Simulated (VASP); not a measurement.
# In3GaP4 (I-42m) in VASP: a series of runs

Runs on In3GaP4. Level: r2SCAN. Tasks: single point.

Program: VASP 6.6.1. These are calculated values, not measurements. Logs are shortened: lines on timing, memory, paths and dates and some standing lists are left out, and cuts for length are marked.

## 1. The cell of the first run

The structure is tetragonal, space group I-42m (No. 121). The conventional cell has a = 5.794 Å, b = 5.794 Å, c = 11.568 Å, α = 90.00°, β = 90.00°, γ = 90.00°. Ga (site symmetry -42m) has 4 P at 2.38 Å within 3.1 Å. Within 3.1 Å of P (site symmetry m) lie 1 Ga at 2.38 Å and 3 In at 2.55 to 2.57 Å. In (site symmetry -4) has 4 P at 2.55 Å within 3.4 Å. Within 3.4 Å of In (site symmetry -42m) lie 4 P at 2.57 Å.

## 2. Single point, r2SCAN

File POSCAR:

```
In3GaP4
1.0
   -2.8968491875      2.8968491875      5.7840335682
    2.8968491875     -2.8968491875      5.7840335682
    2.8968491875      2.8968491875     -5.7840335682
Ga P In
1 4 3
Direct
    0.0000000000      0.0000000000      0.0000000000
    0.3558855513      0.3558855513      0.4726534091
    0.1167678578      0.6441144487      0.0000000000
    0.8832321422      0.8832321422      0.5273465909
    0.6441144487      0.1167678578      0.0000000000
    0.7500000000      0.2500000000      0.5000000000
    0.5000000000      0.5000000000      0.0000000000
    0.2500000000      0.7500000000      0.5000000000
```

File INCAR.step1:

```
  PREC = Accurate
  ENCUT = 520
  ISMEAR = -1
  SIGMA = 0.02
  LREAL = False
  LASPH = True
  NELM = 100
  NBANDS = 46
  GGA = PE
  ALGO = Normal
  EDIFF = 1E-4
  LWAVE = True
  LCHARG = False
```

File INCAR.step2:

```
  PREC = Accurate
  ENCUT = 520
  EDIFF = 1E-6
  ISMEAR = -1
  SIGMA = 0.02
  LREAL = False
  LASPH = True
  NELM = 100
  ALGO = Normal
  ISIF = 2
  LWAVE = False
  LCHARG = False
  METAGGA = R2SCAN
  LMIXTAU = True
  NBANDS = 46
  ISTART = 1
```

File KPOINTS:

```
regular mesh
0
Gamma
  6 6 6
```

Potentials or basis: VASP PAW PBE potentials, release 64 (Ga_d, P, In_d).

Command:

```sh
$ cat potpaw_PBE.64/Ga_d/POTCAR potpaw_PBE.64/P/POTCAR potpaw_PBE.64/In_d/POTCAR > POTCAR
$ cp INCAR.step1 INCAR
$ mpirun -np 1 vasp_std > vasp.out
$ cp INCAR.step2 INCAR
$ mpirun -np 1 vasp_std > vasp.out
```

OUTCAR:

```text
PREC = Accurate
   ENCUT = 520
   EDIFF = 1E-6
   ISMEAR = -1
   LREAL = False
   LASPH = True
   NELM = 100
   ISIF = 2
   METAGGA = R2SCAN
   ISTART = 1

 ion  position               nearest neighbor table
   1  0.000  0.000  0.000-   2 2.38   3 2.38   4 2.38   5 2.38
   2  0.356  0.356  0.473-   1 2.38   6 2.55   8 2.55   7 2.57
   3  0.117  0.644  0.000-   1 2.38   8 2.55   6 2.55   7 2.57
   4  0.883  0.883  0.527-   1 2.38   6 2.55   8 2.55   7 2.57
   5  0.644  0.117  0.000-   1 2.38   6 2.55   8 2.55   7 2.57
   6  0.750  0.250  0.500-   2 2.55   3 2.55   4 2.55   5 2.55
   7  0.500  0.500  0.000-   4 2.57   3 2.57   5 2.57   2 2.57
   8  0.250  0.750  0.500-   2 2.55   4 2.55   5 2.55   3 2.55

  LATTYP: Found a body centered tetragonal cell.
 ALAT       =     5.7936983750
 C/A-ratio  =     1.9966636831

  Lattice vectors:

 A1 = (  -2.8968491875,   2.8968491875,   5.7840335682)
 A2 = (   2.8968491875,  -2.8968491875,   5.7840335682)
 A3 = (   2.8968491875,   2.8968491875,  -5.7840335682)

Analysis of symmetry for initial positions (statically):
=====================================================================
 Subroutine PRICEL returns:
 Original cell was already a primitive cell.

 Routine SETGRP: Setting up the symmetry group for a
 body centered tetragonal supercell.

 Subroutine GETGRP returns: Found  8 space group operations
 (whereof  8 operations were pure point group operations)
 out of a pool of 16 trial point group operations.

The static configuration has the point symmetry D_2d.

Analysis of symmetry for dynamics (positions and initial velocities):
=====================================================================
 Subroutine PRICEL returns:
 Original cell was already a primitive cell.

 Routine SETGRP: Setting up the symmetry group for a
 body centered tetragonal supercell.

 Subroutine GETGRP returns: Found  8 space group operations
 (whereof  8 operations were pure point group operations)
 out of a pool of 16 trial point group operations.

The dynamic configuration has the point symmetry D_2d.

 Subroutine INISYM returns: Found  8 space group operations
 (whereof  8 operations are pure point group operations),
 and found     1 'primitive' translations

----------------------------------------------------------------------------------------

                                     Primitive cell
[... 107 lines left out ...]
   IBRION =     -1    ionic relax: 0-MD 1-quasi-New 2-CG
   NFREE  =      0    steps in history (QN), initial steepest desc. (CG)
   ISIF   =      2    stress and relaxation
   ISYM   =      2    0-nonsym 1-usesym 2-fastsym
   POTIM  = 0.5000    time-step for ionic-motion
   TEBEG  =    0.0;   TEEND  =   0.0 temperature during run
   PSTRESS=    0.0 pullay stress
   NELECT =      72.0000    total number of electrons
   NUPDOWN=      -1.0000    fix difference up-down
   EMIN   =  10.00;   EMAX   =-10.00  energy-range for DOS
   EFERMI =   0.00;   METHOD = LEGACY
   ISMEAR =    -1;   SIGMA  =   0.02  broadening in eV -4-tet -1-fermi 0-gaus
   EFERMI_NEDOS =   21; number of points for ismear=-14 and -15
   IALGO  =     38    algorithm
   IMIX   =      4    mixing-type and parameters
     AMIX     =   0.40;   BMIX     =  1.00
     AMIX_MAG =   1.60;   BMIX_MAG =  1.00
  volume/ion in A,a.u.               =      24.27       163.78
  Fermi-wavevector in a.u.,A,eV,Ry     =   1.176174  2.222646 18.822091  1.383385
  Thomas-Fermi vector in A             =   2.312542
   LORBIT       =      0    0 simple, 1 ext, 2 COOP (PROOUT), +10 PAW based schemes
   METAGGA = R2SCAN    functional components
   LHFCALC =     F    Hartree Fock is set to
   AEXX    =    0.0000 exact exchange contribution
   IVDW    =     0    specifies the selected vdW correction
   LEPSILON=     F    determine dielectric tensor
   LRPA    =     F    only Hartree local field effects (RPA)
 non-spin polarized calculation
  energy-cutoff  :      520.00
  volume of cell :      194.15
 maximum number of plane-waves:      5242
 NGX is ok and might be reduce to    54
   NGX = 27   NGY = 27   NGZ = 27

 number of electron      72.0000013 magnetization

 Free energy of the ion-electron system (eV)
  ---------------------------------------------------
  ext. energy  EPLUGINS =         0.00000000
  ---------------------------------------------------
  free energy    TOTEN  =      -118.26965056 eV

  energy without entropy =     -118.26965056  energy(sigma->0) =     -118.26965056

 E-fermi :   5.1714     XC(G=0):  -9.9660

 val. band max:        4.7483315278   @ k =   0.0000   0.0000   0.0000
 cond. band min:       5.9996780724   @ k =   0.0000   0.0000   0.0000
 fundamental gap:      1.2513465446
 Fermi energy:         5.1714466815

 k-point     1 :       0.0000    0.0000    0.0000
  band No.  band energies     occupation
      1     -10.2412      2.00000
      2     -10.2331      2.00000
      3     -10.2331      2.00000
      4     -10.1119      2.00000
      5     -10.1097      2.00000
      6      -9.9965      2.00000
[... 1165 lines left out ...]
     45       9.6961      0.00000
     46      10.1689      0.00000

 [... further k-points ...]

------------------------ aborting loop because EDIFF is reached ----------------------------------------

  FORCE on cell =-STRESS in cart. coord.  units (eV):
  Direction    XX          YY          ZZ          XY          YZ          ZX
  --------------------------------------------------------------------------------------
  -------------------------------------------------------------------------------------
  Total       -0.1103060     -0.1103060     -0.1103846      0.0000000     -0.0000000      0.0000000
  in kB       -0.9102636     -0.9102636     -0.9109121      0.0000000     -0.0000000      0.0000000
  external PRESSURE =      -0.9104798 kB  Pullay stress =       0.0000000 kB

 VOLUME and BASIS-vectors are now :
 -----------------------------------------------------------------------------
  energy-cutoff  :      520.00
  volume of cell :      194.15
      direct lattice vectors                 reciprocal lattice vectors
    -2.896849187  2.896849187  5.784033568     0.000000000  0.172601322  0.086444865
     2.896849187 -2.896849187  5.784033568     0.172601322  0.000000000  0.086444865
     2.896849187  2.896849187 -5.784033568     0.172601322  0.172601322  0.000000000

 POSITION                                       TOTAL-FORCE (eV/Angst)
 -----------------------------------------------------------------------------------
      0.00000      0.00000      0.00000         0.000000     -0.000000      0.000000
      1.36921      1.36921      1.38306         0.002975      0.002975      0.004025
      1.52764     -1.52764      4.40097        -0.002975      0.002975     -0.004025
      1.52764      1.52764      7.16710        -0.002975     -0.002975      0.004025
     -1.52764      1.52764      4.40097         0.002975     -0.002975     -0.004025
     -0.00000      2.89685      2.89202         0.000000     -0.000000      0.000000
      0.00000      0.00000      5.78403         0.000000     -0.000000      0.000000
      2.89685     -0.00000      2.89202         0.000000     -0.000000      0.000000
 -----------------------------------------------------------------------------------
    total drift:                                0.000002      0.000002      0.000068

  FREE ENERGIE OF THE ION-ELECTRON SYSTEM (eV)
  ---------------------------------------------------
  free  energy   TOTEN  =      -118.2696505616 eV

  energy  without entropy=     -118.2696505616  energy(sigma->0) =     -118.26965056
```

Wall time 26 min (1 thread of Oxide Virtual Turin-like, shared host); peak memory 0.55 GiB.

What came out:

```yaml
Free_energy: -118.2697 eV
Pressure: -0.1 GPa
Largest_force: 0.006 eV/Å
Band_gap_on_the_k_mesh: 1.25 eV
```

Forces in eV/Å, atoms in the order of the input:
```
Ga   0.000  0.000  0.000
P    0.003  0.003  0.004
P   -0.003  0.003 -0.004
P   -0.003 -0.003  0.004
P    0.003 -0.003 -0.004
In   0.000  0.000  0.000
In   0.000  0.000  0.000
In   0.000  0.000  0.000
```

Caveat: the PAW data sets were made with another functional, which shifts forces and pressure a little; spin-orbit coupling is left out, which moves the levels of the heavy elements.

## 3. Single point, r2SCAN

POSCAR is that of step 2.

File INCAR.step1:

```
SYSTEM = In3GaP4
ALGO     = Normal         ! electronic algorithm
EDIFF    = 1E-4           ! SCF threshold, eV
ENCUT    = 520            ! plane-wave cutoff, eV
GGA      = PE             ! functional
ISMEAR   = 0              ! smearing method
LASPH    = .True.         ! aspherical terms in the spheres
LCHARG   = .False.        ! write CHGCAR
LREAL    = .False.        ! projectors in reciprocal space
LWAVE    = .True.         ! write WAVECAR
NBANDS   = 46             ! bands
NELM     = 60             ! most SCF steps
PREC     = Accurate       ! precision mode
SIGMA    = 0.01           ! smearing width, eV
```

File INCAR.step2:

```
SYSTEM = In3GaP4
ALGO     = Normal         ! electronic algorithm
EDIFF    = 1E-6           ! SCF threshold, eV
ENCUT    = 520            ! plane-wave cutoff, eV
ISIF     = 2              ! what is computed and relaxed
ISMEAR   = 0              ! smearing method
ISTART   = 1            
LASPH    = .True.         ! aspherical terms in the spheres
LCHARG   = .False.        ! write CHGCAR
LMIXTAU  = .True.       
LREAL    = .False.        ! projectors in reciprocal space
LWAVE    = .False.        ! write WAVECAR
METAGGA  = R2SCAN         ! meta-GGA
NBANDS   = 46             ! bands
NELM     = 60             ! most SCF steps
PREC     = Accurate       ! precision mode
SIGMA    = 0.01           ! smearing width, eV
```

File KPOINTS:

```
k-points
0
Gamma
  6 6 6
  0 0 0
```

Potentials or basis: VASP PAW PBE potentials, release 64 (Ga_d, P, In_d).

Command:

```sh
$ cat potpaw_PBE.64/Ga_d/POTCAR potpaw_PBE.64/P/POTCAR potpaw_PBE.64/In_d/POTCAR > POTCAR
$ cp INCAR.step1 INCAR
$ mpirun -np 1 vasp_std > vasp.out
$ cp INCAR.step2 INCAR
$ mpirun -np 1 vasp_std > vasp.out
```

OUTCAR:

```text
SYSTEM = In3GaP4
   EDIFF = 1E-6
   ENCUT = 520
   ISIF = 2
   ISMEAR = 0
   ISTART = 1
   LASPH = .True.
   LREAL = .False.
   METAGGA = R2SCAN
   NELM = 60
   PREC = Accurate

 ion  position               nearest neighbor table
   1  0.000  0.000  0.000-   2 2.38   3 2.38   4 2.38   5 2.38
   2  0.356  0.356  0.473-   1 2.38   6 2.55   8 2.55   7 2.57
   3  0.117  0.644  0.000-   1 2.38   8 2.55   6 2.55   7 2.57
   4  0.883  0.883  0.527-   1 2.38   6 2.55   8 2.55   7 2.57
   5  0.644  0.117  0.000-   1 2.38   6 2.55   8 2.55   7 2.57
   6  0.750  0.250  0.500-   2 2.55   3 2.55   4 2.55   5 2.55
   7  0.500  0.500  0.000-   4 2.57   3 2.57   5 2.57   2 2.57
   8  0.250  0.750  0.500-   2 2.55   4 2.55   5 2.55   3 2.55

  LATTYP: Found a body centered tetragonal cell.
 ALAT       =     5.7936983750
 C/A-ratio  =     1.9966636831

  Lattice vectors:

 A1 = (  -2.8968491875,   2.8968491875,   5.7840335682)
 A2 = (   2.8968491875,  -2.8968491875,   5.7840335682)
 A3 = (   2.8968491875,   2.8968491875,  -5.7840335682)

Analysis of symmetry for initial positions (statically):
=====================================================================
 Subroutine PRICEL returns:
 Original cell was already a primitive cell.

 Routine SETGRP: Setting up the symmetry group for a
 body centered tetragonal supercell.

 Subroutine GETGRP returns: Found  8 space group operations
 (whereof  8 operations were pure point group operations)
 out of a pool of 16 trial point group operations.

The static configuration has the point symmetry D_2d.

Analysis of symmetry for dynamics (positions and initial velocities):
=====================================================================
 Subroutine PRICEL returns:
 Original cell was already a primitive cell.

 Routine SETGRP: Setting up the symmetry group for a
 body centered tetragonal supercell.

 Subroutine GETGRP returns: Found  8 space group operations
 (whereof  8 operations were pure point group operations)
 out of a pool of 16 trial point group operations.

[... 137 lines left out ...]
   METAGGA = R2SCAN    functional components
   LHFCALC =     F    Hartree Fock is set to
   AEXX    =    0.0000 exact exchange contribution
   IVDW    =     0    specifies the selected vdW correction
   LEPSILON=     F    determine dielectric tensor
   LRPA    =     F    only Hartree local field effects (RPA)
 non-spin polarized calculation
 Gauss-broadening in eV      SIGMA  =   0.01
  energy-cutoff  :      520.00
  volume of cell :      194.15
 maximum number of plane-waves:      5242
 NGX is ok and might be reduce to    54
   NGX = 27   NGY = 27   NGZ = 27

 number of electron      72.0000013 magnetization

 Free energy of the ion-electron system (eV)
  ---------------------------------------------------
  ext. energy  EPLUGINS =         0.00000000
  ---------------------------------------------------
  free energy    TOTEN  =      -118.26965056 eV

  energy without entropy =     -118.26965056  energy(sigma->0) =     -118.26965056

 E-fermi :   4.7922     XC(G=0):  -9.9660

 val. band max:        4.7483315277   @ k =   0.0000   0.0000   0.0000
 cond. band min:       5.9996780724   @ k =   0.0000   0.0000   0.0000
 fundamental gap:      1.2513465448
 Fermi energy:         4.7922062628

 k-point     1 :       0.0000    0.0000    0.0000
  band No.  band energies     occupation
      1     -10.2412      2.00000
      2     -10.2331      2.00000
      3     -10.2331      2.00000
      4     -10.1119      2.00000
      5     -10.1097      2.00000
      6      -9.9965      2.00000
[... 1165 lines left out ...]
     45       9.6961      0.00000
     46      10.1689      0.00000

 [... further k-points ...]

------------------------ aborting loop because EDIFF is reached ----------------------------------------

  FORCE on cell =-STRESS in cart. coord.  units (eV):
  Direction    XX          YY          ZZ          XY          YZ          ZX
  --------------------------------------------------------------------------------------
  -------------------------------------------------------------------------------------
  Total       -0.1103060     -0.1103060     -0.1103844      0.0000000     -0.0000000      0.0000000
  in kB       -0.9102634     -0.9102634     -0.9109109      0.0000000     -0.0000000      0.0000000
  external PRESSURE =      -0.9104793 kB  Pullay stress =       0.0000000 kB

 VOLUME and BASIS-vectors are now :
 -----------------------------------------------------------------------------
  energy-cutoff  :      520.00
  volume of cell :      194.15
      direct lattice vectors                 reciprocal lattice vectors
    -2.896849187  2.896849187  5.784033568     0.000000000  0.172601322  0.086444865
     2.896849187 -2.896849187  5.784033568     0.172601322  0.000000000  0.086444865
     2.896849187  2.896849187 -5.784033568     0.172601322  0.172601322  0.000000000

 POSITION                                       TOTAL-FORCE (eV/Angst)
 -----------------------------------------------------------------------------------
      0.00000      0.00000      0.00000         0.000000      0.000000     -0.000000
      1.36921      1.36921      1.38306         0.002975      0.002975      0.004025
      1.52764     -1.52764      4.40097        -0.002975      0.002975     -0.004025
      1.52764      1.52764      7.16710        -0.002975     -0.002975      0.004025
     -1.52764      1.52764      4.40097         0.002975     -0.002975     -0.004025
     -0.00000      2.89685      2.89202         0.000000      0.000000     -0.000000
      0.00000      0.00000      5.78403        -0.000000      0.000000     -0.000000
      2.89685     -0.00000      2.89202         0.000000      0.000000     -0.000000
 -----------------------------------------------------------------------------------
    total drift:                                0.000002      0.000002      0.000068

  FREE ENERGIE OF THE ION-ELECTRON SYSTEM (eV)
  ---------------------------------------------------
  free  energy   TOTEN  =      -118.2696505617 eV

  energy  without entropy=     -118.2696505617  energy(sigma->0) =     -118.26965056
```

OUTCAR.step1:

```text
SYSTEM = In3GaP4
   EDIFF = 1E-4
   ENCUT = 520
   GGA = PE
   ISMEAR = 0
   LASPH = .True.
   LREAL = .False.
   NELM = 60
[... 1420 lines left out ...]
     -0.00000      2.89685      2.89202        -0.000000      0.000000     -0.000000
      0.00000      0.00000      5.78403        -0.000000      0.000000     -0.000000
      2.89685     -0.00000      2.89202        -0.000000     -0.000000     -0.000000
 -----------------------------------------------------------------------------------
    total drift:                                0.000002      0.000002      0.000001

  FREE ENERGIE OF THE ION-ELECTRON SYSTEM (eV)
  ---------------------------------------------------
  free  energy   TOTEN  =       -34.2405362887 eV

  energy  without entropy=      -34.2405362887  energy(sigma->0) =      -34.24053629
```

Run time: 54 min. Hardware: 1 thread of Oxide Virtual Turin-like, shared host; peak memory 0.55 GiB.

What came out:

```
Free energy            : -118.2697 eV
Pressure               : -0.1 GPa
Largest force          : 0.006 eV/Å
Band gap on the k mesh : 1.25 eV
```

Forces on the atoms (eV/Å):
```
Ga   0.000  0.000  0.000
P    0.003  0.003  0.004
P   -0.003  0.003 -0.004
P   -0.003 -0.003  0.004
P    0.003 -0.003 -0.004
In   0.000  0.000  0.000
In   0.000  0.000  0.000
In   0.000  0.000  0.000
```

Caveat: the PAW data sets were made with another functional, which shifts forces and pressure a little; spin-orbit coupling is left out, which moves the levels of the heavy elements.
